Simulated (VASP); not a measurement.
# SnTe3 (Fm-3m) in VASP: elastic constants with PBEsol

Aim: the elastic constants of SnTe3 with PBEsol.

Program: VASP 6.6.1. These are calculated values, not measurements. Logs are shortened: lines on timing, memory, paths and dates and some standing lists are left out, and cuts for length are marked.

### Step 1. The cell of the first run

The structure is cubic, space group Fm-3m (No. 225). Conventional cell: a = 7.722 Å, b = 7.722 Å, c = 7.722 Å, α = 90.00°, β = 90.00°, γ = 90.00°. Within 4.4 Å of Te (site symmetry m-3m) lie 8 Te at 3.34 Å and 6 Sn at 3.86 Å. Te (site symmetry -43m) has 10 Te at 3.34 to 3.86 Å and 4 Sn at 3.34 Å within 4.4 Å. Within 4.4 Å of Sn (site symmetry m-3m) lie 14 Te at 3.34 to 3.86 Å.

### Step 2. Elastic constants, PBEsol

Contents of INCAR:

```
ALGO = Normal
EDIFF = 1E-8
ENCUT = 600
GGA = PS
IBRION = 6
ISIF = 3
ISMEAR = -1
LASPH = T
LCHARG = F
LREAL = F
LWAVE = F
NBANDS = 24
NELM = 80
NFREE = 2
NSW = 1
POTIM = 0.015
PREC = Accurate
SIGMA = 0.05
```

Contents of KPOINTS:

```
k-points
0
Gamma
  6 6 6
```

Contents of POSCAR:

```
SnTe3
1.0
    0.0000000000      3.8612190000      3.8612190000
    3.8612190000      0.0000000000      3.8612190000
    3.8612190000      3.8612190000      0.0000000000
Te Sn
3 1
Direct
    0.5000000000      0.5000000000      0.5000000000
    0.7500000000      0.7500000000      0.7500000000
    0.2500000000      0.2500000000      0.2500000000
    0.0000000000      0.0000000000      0.0000000000
```

Potentials or basis: VASP PAW PBE potentials, release 64 (Te, Sn_d).

On the command line:

```console
$ cat potpaw_PBE.64/Te/POTCAR potpaw_PBE.64/Sn_d/POTCAR > POTCAR
$ mpirun -np 1 vasp_std > vasp.out
```

OUTCAR:

```text
EDIFF = 1E-8
   ENCUT = 600
   GGA = PS
   IBRION = 6
   ISIF = 3
   ISMEAR = -1
   LASPH = T
   LREAL = F
   NELM = 80
   NFREE = 2
   NSW = 1
   POTIM = 0.015
   PREC = Accurate

 ion  position               nearest neighbor table
   1  0.500  0.500  0.500-   3 3.34   3 3.34   3 3.34   2 3.34   3 3.34   2 3.34   2 3.34   2 3.34

   2  0.750  0.750  0.750-   1 3.34   1 3.34   1 3.34   1 3.34   4 3.34   4 3.34   4 3.34   4 3.34

   3  0.250  0.250  0.250-   4 3.34   4 3.34   4 3.34   1 3.34   4 3.34   1 3.34   1 3.34   1 3.34

   4  0.000  0.000  0.000-   2 3.34   2 3.34   2 3.34   2 3.34   3 3.34   3 3.34   3 3.34   3 3.34

  LATTYP: Found a face centered cubic cell.
 ALAT       =     7.7224380000

  Lattice vectors:

 A1 = (   0.0000000000,   3.8612190000,   3.8612190000)
 A2 = (   3.8612190000,   0.0000000000,   3.8612190000)
 A3 = (   3.8612190000,   3.8612190000,   0.0000000000)

Analysis of symmetry for initial positions (statically):
=====================================================================
 Subroutine PRICEL returns:
 Original cell was already a primitive cell.

 Routine SETGRP: Setting up the symmetry group for a
 face centered cubic supercell.

 Subroutine GETGRP returns: Found 48 space group operations
 (whereof 48 operations were pure point group operations)
 out of a pool of 48 trial point group operations.

The static configuration has the point symmetry O_h .

Analysis of symmetry for dynamics (positions and initial velocities):
=====================================================================
 Subroutine PRICEL returns:
 Original cell was already a primitive cell.

 Routine SETGRP: Setting up the symmetry group for a
 face centered cubic supercell.

 Subroutine GETGRP returns: Found 48 space group operations
 (whereof 48 operations were pure point group operations)
 out of a pool of 48 trial point group operations.

The dynamic configuration has the point symmetry O_h .

 Subroutine INISYM returns: Found 48 space group operations
 (whereof 48 operations are pure point group operations),
 and found     1 'primitive' translations

----------------------------------------------------------------------------------------

                                     Primitive cell

  volume of cell :     115.1339

  direct lattice vectors                    reciprocal lattice vectors
     0.000000000  3.861219000  3.861219000    -0.129492785  0.129492785  0.129492785
     3.861219000  0.000000000  3.861219000     0.129492785 -0.129492785  0.129492785
     3.861219000  3.861219000  0.000000000     0.129492785  0.129492785 -0.129492785

  length of vectors
     5.460588277  5.460588277  5.460588277     0.224288082  0.224288082  0.224288082

  position of ions in fractional coordinates (direct lattice)
     0.500000000  0.500000000  0.500000000
     0.750000000  0.750000000  0.750000000
     0.250000000  0.250000000  0.250000000
     0.000000000  0.000000000  0.000000000

  ion indices of the primitive-cell ions
   primitive index   ion index
                 1           1
                 2           2
                 3           3
[... 102 lines left out ...]

--------------------------------------- Ionic step        1  -------------------------------------------

 number of electron      32.0000003 magnetization

 Free energy of the ion-electron system (eV)
  ---------------------------------------------------
  ext. energy  EPLUGINS =         0.00000000
  ---------------------------------------------------
  free energy    TOTEN  =       -14.37253024 eV

  energy without entropy =      -14.33877920  energy(sigma->0) =      -14.35565472

------------------------ aborting loop because EDIFF is reached ----------------------------------------

  FORCE on cell =-STRESS in cart. coord.  units (eV):
  Direction    XX          YY          ZZ          XY          YZ          ZX
  --------------------------------------------------------------------------------------
  -------------------------------------------------------------------------------------
  Total       -2.0134661     -2.0134661     -2.0134661     -0.0000000      0.0000000      0.0000000
  in kB      -28.0189342    -28.0189342    -28.0189342     -0.0000000      0.0000000      0.0000000
  external PRESSURE =     -28.0189342 kB  Pullay stress =       0.0000000 kB
[... 95 lines left out ...]
  FREE ENERGIE OF THE ION-ELECTRON SYSTEM (eV)
  ---------------------------------------------------
  free  energy   TOTEN  =       -14.3968398552 eV

  energy  without entropy=      -14.3607618217  energy(sigma->0) =      -14.37880084

[... ionic steps 4 to 16 ...]

--------------------------------------- Ionic step       17  -------------------------------------------

 number of electron      32.0000003 magnetization

------------------------ aborting loop because EDIFF is reached ----------------------------------------
[... 71 lines left out ...]
--------------------------------------- Ionic step       19  -------------------------------------------

 number of electron      32.0000002 magnetization

 Free energy of the ion-electron system (eV)
  ---------------------------------------------------
  ext. energy  EPLUGINS =         0.00000000
  ---------------------------------------------------
  free energy    TOTEN  =       -14.37244223 eV

  energy without entropy =      -14.33868872  energy(sigma->0) =      -14.35556548

 E-fermi :   7.5640     XC(G=0): -10.1563

 val. band max:        7.5071101539   @ k =   0.5000   0.3333   0.0000
 cond. band min:       7.5648221711   @ k =   0.3333   0.0000   0.0000
 fundamental gap:      0.0577120172
 Fermi energy:         7.5640187918

 k-point     1 :       0.0000    0.0000    0.0000
  band No.  band energies     occupation
      1     -13.9217      2.00000
      2     -13.9217      2.00000
      3     -13.9217      2.00000
      4     -13.9179      2.00000
      5     -13.9178      2.00000
      6      -5.9072      2.00000
[... 637 lines left out ...]
     23      14.5962      0.00000
     24      14.7463      0.00000

 [... further k-points ...]
[... 5 lines left out ...]
  --------------------------------------------------------------------------------------
  -------------------------------------------------------------------------------------
  Total       -2.0122188     -2.0124221     -2.0124221      0.0000000      0.0000000      0.0000000
  in kB      -28.0015769    -28.0044056    -28.0044056      0.0000000      0.0000000      0.0000000
  external PRESSURE =     -28.0034627 kB  Pullay stress =       0.0000000 kB
[... 19 lines left out ...]
  FREE ENERGIE OF THE ION-ELECTRON SYSTEM (eV)
  ---------------------------------------------------
  free  energy   TOTEN  =       -14.3724422296 eV

  energy  without entropy=      -14.3386887209  energy(sigma->0) =      -14.35556548

 INTERNAL STRAIN TENSORS FROM STRAINED CELLS
 ============================================

 INTERNAL STRAIN TENSOR FOR ION    1 for displacements in x,y,z  (eV/Angst):
          X           Y           Z          XY          YZ          ZX
  --------------------------------------------------------------------------------
  x    -0.00000    -0.00000     0.00000     0.00000    -0.00000     0.00000
  y     0.00000    -0.00000    -0.00000     0.00000    -0.00000     0.00000
  z    -0.00000    -0.00000    -0.00000    -0.00000    -0.00000    -0.00000

 INTERNAL STRAIN TENSORS FROM DISPLACED ATOMS
 ============================================

 INTERNAL STRAIN TENSOR FOR ION    1 for displacements in x,y,z  (eV/Angst):
          X           Y           Z          XY          YZ          ZX
  --------------------------------------------------------------------------------
  x     0.00000     0.00000     0.00000     0.00000     0.00000     0.00000
  y     0.00000     0.00000     0.00000     0.00000     0.00000     0.00000
  z     0.00000     0.00000     0.00000     0.00000     0.00000     0.00000

 INTERNAL STRAIN TENSOR FOR ION    4 for displacements in x,y,z  (eV/Angst):
          X           Y           Z          XY          YZ          ZX
  --------------------------------------------------------------------------------
  x     0.00000     0.00000     0.00000     0.00000     0.00000     0.00000
  y     0.00000     0.00000     0.00000     0.00000     0.00000     0.00000
  z     0.00000     0.00000     0.00000     0.00000     0.00000     0.00000

 Eigenvectors and eigenvalues of the dynamical matrix
 ----------------------------------------------------

   1 f  =    1.850701 THz    11.628300 2PiTHz   61.732755 cm-1     7.653883 meV
             X         Y         Z           dx          dy          dz
      3.861219  3.861219  3.861219    -0.001790    0.003897   -0.571212
      5.791829  5.791829  5.791829    -0.000320    0.000697   -0.102154
      1.930610  1.930610  1.930610    -0.000320    0.000697   -0.102154
      0.000000  0.000000  0.000000     0.002531   -0.005512    0.807954
[... 71 lines left out ...]
  12 f/i=    2.377698 THz    14.939520 2PiTHz   79.311483 cm-1     9.833366 meV
             X         Y         Z           dx          dy          dz
      3.861219  3.861219  3.861219     0.621848   -0.177250   -0.000000
      5.791829  5.791829  5.791829    -0.466174    0.132877   -0.000000
      1.930610  1.930610  1.930610    -0.466174    0.132877    0.000000
      0.000000  0.000000  0.000000     0.321757   -0.091712    0.000000

--------------------------------------------------------------------------------------------------------

 ELASTIC MODULI CONTR FROM IONIC RELAXATION (kBar)
 Direction    XX          YY          ZZ          XY          YZ          ZX
 --------------------------------------------------------------------------------
 XX          -0.0000      0.0000     -0.0000     -0.0000     -0.0000     -0.0000
 YY           0.0000     -0.0000      0.0000     -0.0000      0.0000      0.0000
 ZZ          -0.0000      0.0000     -0.0000      0.0000      0.0000     -0.0000
 XY          -0.0000     -0.0000      0.0000   -416.7179      0.0000      0.0000
 YZ          -0.0000      0.0000      0.0000      0.0000   -416.7179      0.0000
 ZX          -0.0000      0.0000     -0.0000      0.0000      0.0000   -416.7179
 --------------------------------------------------------------------------------

 TOTAL ELASTIC MODULI (kBar)
 Direction    XX          YY          ZZ          XY          YZ          ZX
 --------------------------------------------------------------------------------
 XX         748.9851    332.9740    332.9740     -0.0000     -0.0000     -0.0000
 YY         332.9740    748.9851    332.9740     -0.0000      0.0000      0.0000
 ZZ         332.9740    332.9740    748.9851     -0.0000      0.0000     -0.0000
 XY          -0.0000     -0.0000     -0.0000   -595.4890      0.0000      0.0000
 YZ          -0.0000      0.0000      0.0000      0.0000   -595.4890      0.0000
 ZX          -0.0000      0.0000     -0.0000      0.0000      0.0000   -595.4890
 --------------------------------------------------------------------------------
```

It took 17 min on 1 thread of Intel Xeon 6975P-C (Granite Rapids), shared host; peak memory 0.59 GiB.

What came out:

```yaml
Elastic_constants_C11_C12_C44: 72, 30, -60 GPa
Voigt_bulk_modulus: 44 GPa
Highest_phonon_frequency_at_Γ_LO-TO_splitting_left_out: 62 cm⁻¹
Most_unstable_mode: 79i cm⁻¹
```

Phonon frequencies in cm⁻¹ (negative: imaginary):
```tsv
q point	frequencies
(0.000, 0.000, 0.000)	-79 -79 -79 0 0 0 46 46 46 62 62 62
```

Elastic tensor in Voigt notation (GPa, in the Cartesian axes of the cell as first typed):
```
 72  30  30   0   0   0
 30  72  30   0   0   0
 30  30  72   0   0   0
  0   0   0 -60   0   0
  0   0   0   0 -60   0
  0   0   0   0   0 -60
```

Clamped-ion elastic tensor (GPa):
```
 72  30  30   0   0   0
 30  72  30   0   0   0
 30  30  72   0   0   0
  0   0   0 -18   0   0
  0   0   0   0 -18   0
  0   0   0   0   0 -18
```

Pressure term: the cell is under a tension of 2.8 GPa (a pressure of −2.8 GPa), the mean of the first three numbers on OUTCAR's first "in kB" line. With IBRION = 6, VASP's tables follow a convention in which the nine constants of the upper-left block (C11, C12, …, C33) lack the cell's pressure, while stability, moduli and sound speeds follow from the slopes of stress against strain, which include it. So 2.8 GPa was taken from those nine, and the others, such as C44, are unchanged. That makes C11 72 GPa in place of 75, and the Voigt bulk modulus 44 GPa in place of 47. The table in the OUTCAR excerpt is as VASP printed it.

Caveat: the cell is under stress, which shifts elastic constants; some modes are imaginary; the elastic tensor has a negative eigenvalue, so either the cell is unstable as it stands or the mesh is too thin; the PAW data sets were made with another functional, which shifts forces and pressure a little; spin-orbit coupling is left out, which moves the levels of the heavy elements.
